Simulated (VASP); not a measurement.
# SnO2 (P4_2/mnm) in VASP: single point with PBE

Aim: the single point of SnO2 with PBE.

Everything below comes from runs of VASP 6.6.1. Logs are shortened: lines on timing, memory, paths and dates and some standing lists are left out, and cuts for length are marked.

## (1) The cell of the first run

It takes space group P4_2/mnm (No. 136, tetragonal). Conventional cell: a = 4.827 Å, b = 4.827 Å, c = 3.238 Å, α = 90.00°, β = 90.00°, γ = 90.00°. Within 2.8 Å of Sn (site symmetry mmm) lie 6 O at 2.09 Å. O (site symmetry m2m) has 3 Sn at 2.09 Å and 1 O at 2.64 Å within 2.8 Å.

## (2) Single point, PBE

The input, INCAR:

```
SYSTEM = SnO2
PREC = Accurate
ENCUT = 600
EDIFF = 1E-6
ISMEAR = -1
SIGMA = 0.01
LREAL = .FALSE.
LASPH = .TRUE.
NELM = 120
ALGO = Normal
ISIF = 2
LWAVE = .FALSE.
LCHARG = .FALSE.
GGA = PE
ISYM = 0
NBANDS = 64
GGA_COMPAT = .FALSE.
```

The input, KPOINTS:

```
regular mesh
0
G
  3 3 2
  0 0 0
```

The input, POSCAR:

```
SnO2
1.0
    0.0000000008      4.8274600325      3.2379533421
    4.8274600325      0.0000000008      3.2379533421
    4.8274600317      4.8274600317     -0.0000000025
Sn O
4 8
Direct
    0.2500000000      0.2500000000      0.2500000000
    0.7500000000      0.7500000000      0.7500000000
    0.0000000000      0.0000000000      0.0000000000
    0.5000000000      0.5000000000      0.5000000000
    0.0565971000      0.4434029000      0.7500000000
    0.5565971000      0.9434029000      0.2500000000
    0.4434029000      0.0565971000      0.7500000000
    0.9434029000      0.5565971000      0.2500000000
    0.0000000000      0.0000000000      0.3065971000
    0.5000000000      0.5000000000      0.8065971000
    0.0000000000      0.0000000000      0.6934029000
    0.5000000000      0.5000000000      0.1934029000
```

Potentials or basis: VASP PAW PBE potentials, release 64 (Sn_d, O).

Command:

```
> cat potpaw_PBE.64/Sn_d/POTCAR potpaw_PBE.64/O/POTCAR > POTCAR
> mpirun -np 1 vasp_std > vasp.out
```

OUTCAR:

```text
SYSTEM = SnO2
   PREC = Accurate
   ENCUT = 600
   EDIFF = 1E-6
   ISMEAR = -1
   LREAL = .FALSE.
   LASPH = .TRUE.
   NELM = 120
   ISIF = 2
   GGA = PE
   ISYM = 0

 ion  position               nearest neighbor table
   1  0.250  0.250  0.250-   9 2.09  12 2.09  11 2.09  10 2.09   6 2.09   8 2.09   2 3.24   2 3.24

   2  0.750  0.750  0.750-  10 2.09  11 2.09   9 2.09  12 2.09   5 2.09   7 2.09   1 3.24   1 3.24

   3  0.000  0.000  0.000-   5 2.09   6 2.09   7 2.09   8 2.09   9 2.09  11 2.09   4 3.24   4 3.24

   4  0.500  0.500  0.500-   5 2.09   6 2.09   7 2.09   8 2.09  10 2.09  12 2.09   3 3.24   3 3.24

   5  0.057  0.443  0.750-   3 2.09   4 2.09   2 2.09
   6  0.557  0.943  0.250-   3 2.09   4 2.09   1 2.09
   7  0.443  0.057  0.750-   3 2.09   4 2.09   2 2.09
   8  0.943  0.557  0.250-   3 2.09   4 2.09   1 2.09
   9  0.000  0.000  0.307-   1 2.09   2 2.09   3 2.09
  10  0.500  0.500  0.807-   2 2.09   1 2.09   4 2.09
  11  0.000  0.000  0.693-   2 2.09   1 2.09   3 2.09
  12  0.500  0.500  0.193-   1 2.09   2 2.09   4 2.09

IMPORTANT INFORMATION: All symmetrisations will be switched off!
NOSYMM: (Re-)initialisation of all symmetry stuff for point group C_1.

----------------------------------------------------------------------------------------

                                     Primitive cell

  volume of cell :     150.9169

  direct lattice vectors                    reciprocal lattice vectors
     0.000000001  4.827460033  3.237953342    -0.103574136  0.103574136  0.154418531
     4.827460033  0.000000001  3.237953342     0.103574136 -0.103574136  0.154418531
     4.827460032  4.827460032 -0.000000003     0.103574136  0.103574136 -0.154418531

  length of vectors
     5.812805881  5.812805881  6.827059449     0.212838638  0.212838638  0.212838638

  position of ions in fractional coordinates (direct lattice)
     0.250000000  0.250000000  0.250000000
     0.750000000  0.750000000  0.750000000
     0.000000000  0.000000000  0.000000000
     0.500000000  0.500000000  0.500000000
     0.056597100  0.443402900  0.750000000
     0.556597100  0.943402900  0.250000000
     0.443402900  0.056597100  0.750000000
     0.943402900  0.556597100  0.250000000
     0.000000000  0.000000000  0.306597100
     0.500000000  0.500000000  0.806597100
     0.000000000  0.000000000  0.693402900
     0.500000000  0.500000000  0.193402900

  ion indices of the primitive-cell ions
   primitive index   ion index
                 1           1
                 2           2
                 3           3
                 4           4
                 5           5
                 6           6
                 7           7
                 8           8
                 9           9
                10          10
                11          11
                12          12

----------------------------------------------------------------------------------------

 KPOINTS: regular mesh

Automatic generation of k-mesh.
 Grid dimensions read from file:
 generate k-points for:    3    3    2

 Generating k-lattice:

  Cartesian coordinates                     Fractional coordinates (reciprocal lattice)
    -0.034524712  0.034524712  0.051472844     0.333333333 -0.000000000 -0.000000000
     0.034524712 -0.034524712  0.051472844    -0.000000000  0.333333333 -0.000000000
     0.051787068  0.051787068 -0.077209266    -0.000000000 -0.000000000  0.500000000

  Length of vectors
     0.070946213  0.070946213  0.106419319

  Shift w.r.t. Gamma in fractional coordinates (k-lattice)
     0.000000000  0.000000000  0.000000000

 -----------------------------------------------------------------------------
|                                                                             |
|           W    W    AA    RRRRR   N    N  II  N    N   GGGG   !!!           |
|           W    W   A  A   R    R  NN   N  II  NN   N  G    G  !!!           |
|           W    W  A    A  R    R  N N  N  II  N N  N  G       !!!           |
|           W WW W  AAAAAA  RRRRR   N  N N  II  N  N N  G  GGG   !            |
|           WW  WW  A    A  R   R   N   NN  II  N   NN  G    G                |
|           W    W  A    A  R    R  N    N  II  N    N   GGGG   !!!           |
|                                                                             |
|     Your reciprocal lattice and k-lattice belong to different lattice       |
|     classes:                                                                |
|                                                                             |
|        The reciprocal lattice is body-centered tetragonal,                  |
|        whereas your k-lattice is base-centered monoclinic.                  |
|                                                                             |
|     Results are often still useful ...                                      |
|                                                                             |
 -----------------------------------------------------------------------------

 WARNING: IBZKPT: internal override: KBLOWUP is changed to .FALSE.
      ... skipping the blow-up phase ...

 Subroutine IBZKPT returns following result:
 ===========================================

 Found     10 irreducible k-points:

 Following reciprocal coordinates:
            Coordinates               Weight
  0.000000  0.000000  0.000000      1.000000
  0.333333  0.000000  0.000000      2.000000
  0.000000  0.333333  0.000000      2.000000
  0.333333  0.333333  0.000000      2.000000
 -0.333333  0.333333  0.000000      2.000000
  0.000000  0.000000  0.500000      1.000000
  0.333333  0.000000  0.500000      2.000000
  0.000000  0.333333  0.500000      2.000000
  0.333333  0.333333  0.500000      2.000000
 -0.333333  0.333333  0.500000      2.000000
   k-points           NKPTS =     10   k-points in BZ     NKDIM =     10   number of bands    NBANDS=     64
   number of dos      NEDOS =    301   number of ions     NIONS =     12
   total plane-waves  NPLWV = 129024
   dimension x,y,z NGX =    48 NGY =   48 NGZ =   56
   dimension x,y,z NGXF=    96 NGYF=   96 NGZF=  112
   ions per type =               4   8
   NGX,Y,Z   is equivalent  to a cutoff of  13.73, 13.73, 13.64 a.u.
   NGXF,Y,Z  is equivalent  to a cutoff of  27.46, 27.46, 27.27 a.u.
 SYSTEM =  SnO2
   PREC   = accura    normal or accurate (medium, high low for compatibility)
   ISTART =      0    job   : 0-new  1-cont  2-samecut
   ICHARG =      2    charge: 1-file 2-atom 10-const
   ISPIN  =      1    spin polarized calculation?
   LNONCOLLINEAR =      F non collinear calculations
   LSORBIT =      F    spin-orbit coupling
   LASPH  =      T    aspherical Exc in radial PAW
   ENCUT  =  600.0 eV  44.10 Ry    6.64 a.u.  11.61 11.61 13.64*2*pi/ulx,y,z
   NELM   =    120;   NELMIN=  2; NELMDL= -5     # of ELM steps
   EDIFF  = 0.1E-05   stopping-criterion for ELM
   LREAL  =      F    real-space projection
   EDIFFG = 0.1E-04   stopping-criterion for IOM
   NSW    =      0    number of steps for IOM
   IBRION =     -1    ionic relax: 0-MD 1-quasi-New 2-CG
   NFREE  =      0    steps in history (QN), initial steepest desc. (CG)
   ISIF   =      2    stress and relaxation
   ISYM   =      0    0-nonsym 1-usesym 2-fastsym
   POTIM  = 0.5000    time-step for ionic-motion
   TEBEG  =    0.0;   TEEND  =   0.0 temperature during run
   PSTRESS=    0.0 pullay stress
   NELECT =     104.0000    total number of electrons
   NUPDOWN=      -1.0000    fix difference up-down
   EMIN   =  10.00;   EMAX   =-10.00  energy-range for DOS
   EFERMI =   0.00;   METHOD = LEGACY
   ISMEAR =    -1;   SIGMA  =   0.01  broadening in eV -4-tet -1-fermi 0-gaus
   EFERMI_NEDOS =   21; number of points for ismear=-14 and -15
   IALGO  =     38    algorithm
   IMIX   =      4    mixing-type and parameters
     AMIX     =   0.40;   BMIX     =  1.00
     AMIX_MAG =   1.60;   BMIX_MAG =  1.00
  volume/ion in A,a.u.               =      12.58        84.87
  Fermi-wavevector in a.u.,A,eV,Ry     =   1.446017  2.732575 28.449294  2.090964
  Thomas-Fermi vector in A             =   2.564133
   LORBIT       =      0    0 simple, 1 ext, 2 COOP (PROOUT), +10 PAW based schemes
   GGA     = PE    functional components
   LHFCALC =     F    Hartree Fock is set to
   AEXX    =    0.0000 exact exchange contribution
   IVDW    =     0    specifies the selected vdW correction
   LEPSILON=     F    determine dielectric tensor
   LRPA    =     F    only Hartree local field effects (RPA)
 non-spin polarized calculation
  energy-cutoff  :      600.00
  volume of cell :      150.92
 maximum number of plane-waves:      5046
 NGX is ok and might be reduce to    48

 number of electron     104.0000014 magnetization

 Free energy of the ion-electron system (eV)
  ---------------------------------------------------
  ext. energy  EPLUGINS =         0.00000000
  ---------------------------------------------------
  free energy    TOTEN  =       -74.61931375 eV

  energy without entropy =      -74.61931375  energy(sigma->0) =      -74.61931375

 E-fermi :   5.8510     XC(G=0): -10.9755

 val. band max:        5.5346454634   @ k =   0.0000   0.0000   0.0000
 cond. band min:       6.2006813935   @ k =   0.0000   0.0000   0.0000
 fundamental gap:      0.6660359302
 Fermi energy:         5.8509751065

 k-point     1 :       0.0000    0.0000    0.0000
  band No.  band energies     occupation
      1     -15.5078      2.00000
      2     -15.3027      2.00000
      3     -15.3020      2.00000
      4     -14.8825      2.00000
      5     -14.8824      2.00000
      6     -14.8448      2.00000
[... 56 lines left out ...]
     63      16.1002      0.00000
     64      16.1354      0.00000

 k-point     2 :       0.3333    0.0000    0.0000
  band No.  band energies     occupation
      1     -15.3435      2.00000
      2     -15.3052      2.00000
      3     -15.1594      2.00000
      4     -14.9698      2.00000
      5     -14.9306      2.00000
      6     -14.8250      2.00000
[... 592 lines left out ...]
     63      15.0308      0.00000
     64      15.0308      0.00000

------------------------ aborting loop because EDIFF is reached ----------------------------------------

  FORCE on cell =-STRESS in cart. coord.  units (eV):
  Direction    XX          YY          ZZ          XY          YZ          ZX
  --------------------------------------------------------------------------------------
  -------------------------------------------------------------------------------------
  Total        0.2199326      0.2199768      0.3597735     -0.0128038      0.0003511      0.0004632
  in kB        2.3348674      2.3353368      3.8194588     -0.1359289      0.0037274      0.0049173
  external PRESSURE =       2.8298877 kB  Pullay stress =       0.0000000 kB

 VOLUME and BASIS-vectors are now :
 -----------------------------------------------------------------------------
  energy-cutoff  :      600.00
  volume of cell :      150.92
      direct lattice vectors                 reciprocal lattice vectors
     0.000000001  4.827460033  3.237953342    -0.103574136  0.103574136  0.154418531
     4.827460033  0.000000001  3.237953342     0.103574136 -0.103574136  0.154418531
     4.827460032  4.827460032 -0.000000003     0.103574136  0.103574136 -0.154418531

 POSITION                                       TOTAL-FORCE (eV/Angst)
 -----------------------------------------------------------------------------------
      2.41373      2.41373      1.61898         0.000005     -0.000035      0.000053
      7.24119      7.24119      4.85693        -0.000058      0.000019     -0.000072
      0.00000      0.00000      0.00000        -0.000010     -0.000030      0.000032
      4.82746      4.82746      3.23795         0.000066      0.000060     -0.000030
      5.76110      3.89382      1.61898         0.011543     -0.011535      0.000000
      5.76110      3.89382      4.85693         0.011559     -0.011559      0.000010
      3.89382      5.76110      1.61898        -0.011540      0.011557      0.000001
      3.89382      5.76110      4.85693        -0.011545      0.011546     -0.000008
      1.48009      1.48009     -0.00000        -0.011133     -0.011142     -0.000212
      6.30755      6.30755      3.23795        -0.011097     -0.011086     -0.000205
      3.34737      3.34737     -0.00000         0.011130      0.011128      0.000219
      3.34737      3.34737      3.23795         0.011080      0.011078      0.000212
 -----------------------------------------------------------------------------------
    total drift:                                0.000031     -0.000020     -0.000025

  FREE ENERGIE OF THE ION-ELECTRON SYSTEM (eV)
  ---------------------------------------------------
  free  energy   TOTEN  =       -74.6193137459 eV

  energy  without entropy=      -74.6193137459  energy(sigma->0) =      -74.61931375
```

Run time: 2 min. Hardware: 1 thread of Intel Xeon 8481C, shared host; peak memory 0.37 GiB.

What came out:

- Free energy: -74.6193 eV
- Pressure: 0.3 GPa
- Largest force: 0.016 eV/Å
- Band gap on the k mesh: 0.67 eV

Forces in eV/Å, atoms in the order of the input:
```
Sn   0.000  0.000  0.000
Sn   0.000  0.000  0.000
Sn   0.000  0.000  0.000
Sn   0.000  0.000  0.000
O    0.012 -0.012  0.000
O    0.012 -0.012  0.000
O   -0.012  0.012  0.000
O   -0.012  0.012  0.000
O   -0.011 -0.011  0.000
O   -0.011 -0.011  0.000
O    0.011  0.011  0.000
O    0.011  0.011  0.000
```

Levels at points of the mesh, in eV from the valence-band top:
```tsv
k point	band 48	band 49	band 50	band 51	band 52	band 53	band 54	band 55	band 56	band 57
(0.00, 0.00, 0.00)	-0.78	-0.78	-0.74	-0.74	0.00	0.67	4.35	4.35	5.68	6.06
(0.00, 0.00, 0.50)	-1.07	-0.81	-0.81	-0.49	-0.49	4.00	4.00	5.60	5.60	8.36
```

Caveat: the k points lie up to 0.49 Å⁻¹ apart; semilocal functionals underestimate gaps, and a narrow one can read as zero; spin-orbit coupling is left out, which moves the levels of the heavy elements.
